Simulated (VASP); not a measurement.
# WS2 (P6_3/mmc) in VASP: relaxation of the atoms with LDA

Aim: the relaxation of the atoms of WS2 with LDA.

All numbers are computed with VASP 6.6.1; they aren't measurements. Logs are shortened: lines on timing, memory, paths and dates and some standing lists are left out, and cuts for length are marked.

## (1) The cell of the first run

Symmetry: P6_3/mmc, No. 194, hexagonal system. The conventional cell has a = 3.180 Å, b = 3.180 Å, c = 12.500 Å, α = 90.00°, β = 90.00°, γ = 120.00°. Within 3.2 Å of W (site symmetry -6m2) lie 6 S at 2.41 Å and 6 W at 3.18 Å. S (site symmetry 3m) has 3 W at 2.41 Å and 7 S at 3.12 to 3.18 Å within 3.2 Å.

## (2) Relaxation of the atoms, LDA

File INCAR:

```
SYSTEM = WS2
  PREC = Accurate
  ENCUT = 520
  EDIFF = 1E-7
  ISMEAR = 0
  SIGMA = 0.01
  LREAL = .FALSE.
  LASPH = .TRUE.
  NELM = 100
  ALGO = Normal
  ISIF = 2
  LWAVE = .FALSE.
  LCHARG = .FALSE.
  IBRION = 2
  NSW = 60
  EDIFFG = -0.001
```

File KPOINTS:

```
Automatic mesh
0
G
  12 12 3
  0 0 0
```

File POSCAR:

```
WS2
1.0
    3.1800000000      0.0000000000      0.0000000000
   -1.5900000000      2.7539607840      0.0000000000
    0.0000000000      0.0000000000     12.5000000000
W S
2 4
Direct
    0.3333333333      0.6666666667      0.2500000000
    0.6666666667      0.3333333333      0.7500000000
    0.3333333333      0.6666666667      0.6250000000
    0.6666666667      0.3333333333      0.1250000000
    0.3333333333      0.6666666667      0.8750000000
    0.6666666667      0.3333333333      0.3750000000
```

Potentials or basis: VASP PAW LDA potentials, release 64 (W_sv, S).

Run with:

```sh
> cat potpaw_LDA.64/W_sv/POTCAR potpaw_LDA.64/S/POTCAR > POTCAR
> mpirun -np 1 vasp_std > vasp.out
```

OUTCAR:

```text
SYSTEM = WS2
   PREC = Accurate
   ENCUT = 520
   EDIFF = 1E-7
   ISMEAR = 0
   LREAL = .FALSE.
   LASPH = .TRUE.
   NELM = 100
   ISIF = 2
   IBRION = 2
   NSW = 60
   EDIFFG = -0.001

 ion  position               nearest neighbor table
   1  0.333  0.667  0.250-   4 2.41   6 2.41   4 2.41   6 2.41   4 2.41   6 2.41
   2  0.667  0.333  0.750-   3 2.41   5 2.41   3 2.41   5 2.41   3 2.41   5 2.41
   3  0.333  0.667  0.625-   2 2.41   2 2.41   2 2.41
   4  0.667  0.333  0.125-   1 2.41   1 2.41   1 2.41
   5  0.333  0.667  0.875-   2 2.41   2 2.41   2 2.41
   6  0.667  0.333  0.375-   1 2.41   1 2.41   1 2.41

  LATTYP: Found a hexagonal cell.
 ALAT       =     3.1800000000
 C/A-ratio  =     3.9308176101

  Lattice vectors:

 A1 = (   3.1800000000,   0.0000000000,   0.0000000000)
 A2 = (  -1.5900000000,   2.7539607840,   0.0000000000)
 A3 = (   0.0000000000,   0.0000000000,  12.5000000000)

Analysis of symmetry for initial positions (statically):
=====================================================================
 Subroutine PRICEL returns:
 Original cell was already a primitive cell.

 Routine SETGRP: Setting up the symmetry group for a
 hexagonal supercell.

 Subroutine GETGRP returns: Found 24 space group operations
 (whereof 12 operations were pure point group operations)
 out of a pool of 24 trial point group operations.

The static configuration has the point symmetry D_3d.
 The point group associated with its full space group is D_6h.

Analysis of symmetry for dynamics (positions and initial velocities):
=====================================================================
 Subroutine PRICEL returns:
 Original cell was already a primitive cell.

 Routine SETGRP: Setting up the symmetry group for a
 hexagonal supercell.

 Subroutine GETGRP returns: Found 24 space group operations
 (whereof 12 operations were pure point group operations)
 out of a pool of 24 trial point group operations.

The dynamic configuration has the point symmetry D_3d.
 The point group associated with its full space group is D_6h.

 Subroutine INISYM returns: Found 24 space group operations
 (whereof 12 operations are pure point group operations),
 and found     1 'primitive' translations

----------------------------------------------------------------------------------------

                                     Primitive cell

  volume of cell :     109.4699

  direct lattice vectors                    reciprocal lattice vectors
     3.180000000  0.000000000  0.000000000     0.314465409  0.181556688  0.000000000
    -1.590000000  2.753960784  0.000000000     0.000000000  0.363113377  0.000000000
     0.000000000  0.000000000 12.500000000     0.000000000  0.000000000  0.080000000

  length of vectors
     3.180000000  3.180000000 12.500000000     0.363113377  0.363113377  0.080000000

  position of ions in fractional coordinates (direct lattice)
     0.333333333  0.666666667  0.250000000
     0.666666667  0.333333333  0.750000000
     0.333333333  0.666666667  0.625000000
     0.666666667  0.333333333  0.125000000
     0.333333333  0.666666667  0.875000000
     0.666666667  0.333333333  0.375000000

  ion indices of the primitive-cell ions
   primitive index   ion index
                 1           1
                 2           2
                 3           3
                 4           4
                 5           5
                 6           6

----------------------------------------------------------------------------------------

 KPOINTS: Automatic mesh

Automatic generation of k-mesh.
 Grid dimensions read from file:
 generate k-points for:   12   12    3

 Generating k-lattice:

  Cartesian coordinates                     Fractional coordinates (reciprocal lattice)
     0.026205451  0.015129724  0.000000000     0.083333333  0.000000000  0.000000000
     0.000000000  0.030259448  0.000000000     0.000000000  0.083333333  0.000000000
     0.000000000  0.000000000  0.026666667     0.000000000  0.000000000  0.333333333

  Length of vectors
     0.030259448  0.030259448  0.026666667

  Shift w.r.t. Gamma in fractional coordinates (k-lattice)
     0.000000000  0.000000000  0.000000000

 Subroutine IBZKPT returns following result:
 ===========================================

 Found     38 irreducible k-points:

 Following reciprocal coordinates:
            Coordinates               Weight
  0.000000  0.000000  0.000000      1.000000
  0.083333 -0.000000  0.000000      6.000000
  0.166667 -0.000000  0.000000      6.000000
  0.250000 -0.000000  0.000000      6.000000
  0.333333 -0.000000  0.000000      6.000000
  0.416667 -0.000000  0.000000      6.000000
[... 16 lines left out ...]
  0.250000 -0.000000  0.333333     12.000000
  0.333333 -0.000000  0.333333     12.000000
 [... further k-points ...]
   k-points           NKPTS =     38   k-points in BZ     NKDIM =     38   number of bands    NBANDS=     31
   number of dos      NEDOS =    301   number of ions     NIONS =      6
   total plane-waves  NPLWV =  55296
   dimension x,y,z NGX =    24 NGY =   24 NGZ =   96
   dimension x,y,z NGXF=    48 NGYF=   48 NGZF=  192
   ions per type =               2   4
   NGX,Y,Z   is equivalent  to a cutoff of  12.55, 12.55, 12.77 a.u.
   NGXF,Y,Z  is equivalent  to a cutoff of  25.09, 25.09, 25.54 a.u.
 SYSTEM =  WS2
   PREC   = accura    normal or accurate (medium, high low for compatibility)
   ISTART =      0    job   : 0-new  1-cont  2-samecut
   ICHARG =      2    charge: 1-file 2-atom 10-const
   ISPIN  =      1    spin polarized calculation?
   LNONCOLLINEAR =      F non collinear calculations
   LSORBIT =      F    spin-orbit coupling
   LASPH  =      T    aspherical Exc in radial PAW
   ENCUT  =  520.0 eV  38.22 Ry    6.18 a.u.   5.91  5.91 23.24*2*pi/ulx,y,z
   NELM   =    100;   NELMIN=  2; NELMDL= -5     # of ELM steps
   EDIFF  = 0.1E-06   stopping-criterion for ELM
   LREAL  =      F    real-space projection
   EDIFFG = -.1E-02   stopping-criterion for IOM
   NSW    =     60    number of steps for IOM
   IBRION =      2    ionic relax: 0-MD 1-quasi-New 2-CG
   NFREE  =      1    steps in history (QN), initial steepest desc. (CG)
   ISIF   =      2    stress and relaxation
   ISYM   =      2    0-nonsym 1-usesym 2-fastsym
   POTIM  = 0.5000    time-step for ionic-motion
   TEBEG  =    0.0;   TEEND  =   0.0 temperature during run
   PSTRESS=    0.0 pullay stress
   NELECT =      52.0000    total number of electrons
   NUPDOWN=      -1.0000    fix difference up-down
   EMIN   =  10.00;   EMAX   =-10.00  energy-range for DOS
   EFERMI =   0.00;   METHOD = LEGACY
   ISMEAR =     0;   SIGMA  =   0.01  broadening in eV -4-tet -1-fermi 0-gaus
   EFERMI_NEDOS =   21; number of points for ismear=-14 and -15
   IALGO  =     38    algorithm
   IMIX   =      4    mixing-type and parameters
     AMIX     =   0.40;   BMIX     =  1.00
     AMIX_MAG =   1.60;   BMIX_MAG =  1.00
  volume/ion in A,a.u.               =      18.24       123.12
  Fermi-wavevector in a.u.,A,eV,Ry     =   1.277353  2.413847 22.199688  1.631631
  Thomas-Fermi vector in A             =   2.409958
   LORBIT       =      0    0 simple, 1 ext, 2 COOP (PROOUT), +10 PAW based schemes
   GGA     = CA    functional components
   LHFCALC =     F    Hartree Fock is set to
   AEXX    =    0.0000 exact exchange contribution
   IVDW    =     0    specifies the selected vdW correction
   LEPSILON=     F    determine dielectric tensor
   LRPA    =     F    only Hartree local field effects (RPA)
 conjugate gradient relaxation of ions
 non-spin polarized calculation
 Gauss-broadening in eV      SIGMA  =   0.01
  energy-cutoff  :      520.00
  volume of cell :      109.47
 maximum number of plane-waves:      2976
 NGX is ok and might be reduce to    24
   NGX = 11   NGY = 11   NGZ = 47

--------------------------------------- Ionic step        1  -------------------------------------------

 number of electron      52.0000006 magnetization

 Free energy of the ion-electron system (eV)
  ---------------------------------------------------
  ext. energy  EPLUGINS =         0.00000000
  ---------------------------------------------------
  free energy    TOTEN  =       -52.45174661 eV

  energy without entropy =      -52.45174661  energy(sigma->0) =      -52.45174661

------------------------ aborting loop because EDIFF is reached ----------------------------------------

  FORCE on cell =-STRESS in cart. coord.  units (eV):
  Direction    XX          YY          ZZ          XY          YZ          ZX
  --------------------------------------------------------------------------------------
  -------------------------------------------------------------------------------------
  Total       -4.0353594     -4.0353594     -2.7410658     -0.0000000     -0.0000000      0.0000000
  in kB      -59.0606083    -59.0606083    -40.1176205     -0.0000000     -0.0000000      0.0000000
  external PRESSURE =     -52.7462790 kB  Pullay stress =       0.0000000 kB
[... 65 lines left out ...]
  energy  without entropy=      -52.4615566697  energy(sigma->0) =      -52.46155667

--------------------------------------- Ionic step        3  -------------------------------------------

 number of electron      52.0000004 magnetization

 Free energy of the ion-electron system (eV)
  ---------------------------------------------------
  ext. energy  EPLUGINS =         0.00000000
  ---------------------------------------------------
  free energy    TOTEN  =       -52.46157055 eV

  energy without entropy =      -52.46157055  energy(sigma->0) =      -52.46157055

 E-fermi :   7.1985     XC(G=0): -11.0578

 val. band max:        7.0096988747   @ k =   0.0000   0.0000   0.0000
 cond. band min:       7.9969027136   @ k =   0.1667   0.1667   0.0000
 fundamental gap:      0.9872038390
 Fermi energy:         7.1984552125

 k-point     1 :       0.0000    0.0000    0.0000
  band No.  band energies     occupation
      1     -67.2131      2.00000
      2     -67.2131      2.00000
      3     -31.7301      2.00000
      4     -31.7301      2.00000
      5     -31.5718      2.00000
      6     -31.5718      2.00000
[... 805 lines left out ...]
     30       9.1204      0.00000
     31       9.9442      0.00000

 [... further k-points ...]
[... 5 lines left out ...]
  --------------------------------------------------------------------------------------
  -------------------------------------------------------------------------------------
  Total       -3.3394144     -3.3394144     -0.8290586      0.0000000     -0.0000000      0.0000000
  in kB      -48.8749153    -48.8749153    -12.1339143      0.0000000     -0.0000000      0.0000000
  external PRESSURE =     -36.6279149 kB  Pullay stress =       0.0000000 kB
[... 21 lines left out ...]
  FREE ENERGIE OF THE ION-ELECTRON SYSTEM (eV)
  ---------------------------------------------------
  free  energy   TOTEN  =       -52.4615705463 eV

  energy  without entropy=      -52.4615705463  energy(sigma->0) =      -52.46157055

 reached required accuracy - stopping structural energy minimisation
```

Run time: 5.6 min. Hardware: 1 thread of Oxide Virtual Turin-like, shared host; peak memory 0.22 GiB.

What came out:

```
Free energy               : -52.4616 eV
Energy gained by relaxing : 1.6 meV/atom
Ionic steps               : 3
Pressure after relaxing   : -3.7 GPa
Band gap on the k mesh    : 0.99 eV (least direct gap 1.69 eV)
```

The path:
```csv
step,energy change (eV),largest force (eV/Å),pressure (GPa)
1,0.0000,0.3120,-5.27
2,-0.0098,0.0117,-3.73
3,-0.0098,0.0001,-3.66
```

Final structure:
```yaml
crystal:
  lattice:
    - [3.18000, 0.00000, 0.00000]
    - [-1.59000, 2.75396, 0.00000]
    - [0.00000, 0.00000, 12.50000]
  atoms:
    - { symbol: W, position: [0.33333, 0.66667, 0.25000] }
    - { symbol: W, position: [0.66667, 0.33333, 0.75000] }
    - { symbol: S, position: [0.33333, 0.66667, 0.62625] }
    - { symbol: S, position: [0.66667, 0.33333, 0.12625] }
    - { symbol: S, position: [0.33333, 0.66667, 0.87375] }
    - { symbol: S, position: [0.66667, 0.33333, 0.37375] }
```

Levels at points of the mesh, in eV from the valence-band top:
| k point | band 24 | band 25 | band 26 | band 27 | band 28 | band 29 |
| --- | --- | --- | --- | --- | --- | --- |
| (0.00, 0.00, 0.00) | -1.56 | -1.13 | 0.00 | 2.19 | 2.19 | 2.20 |
| (0.50, 0.00, 0.00) | -1.90 | -1.70 | -1.54 | 2.09 | 2.13 | 2.47 |

Caveat: spin-orbit coupling is left out, which moves the levels of the heavy elements. A k mesh can miss the band edges.
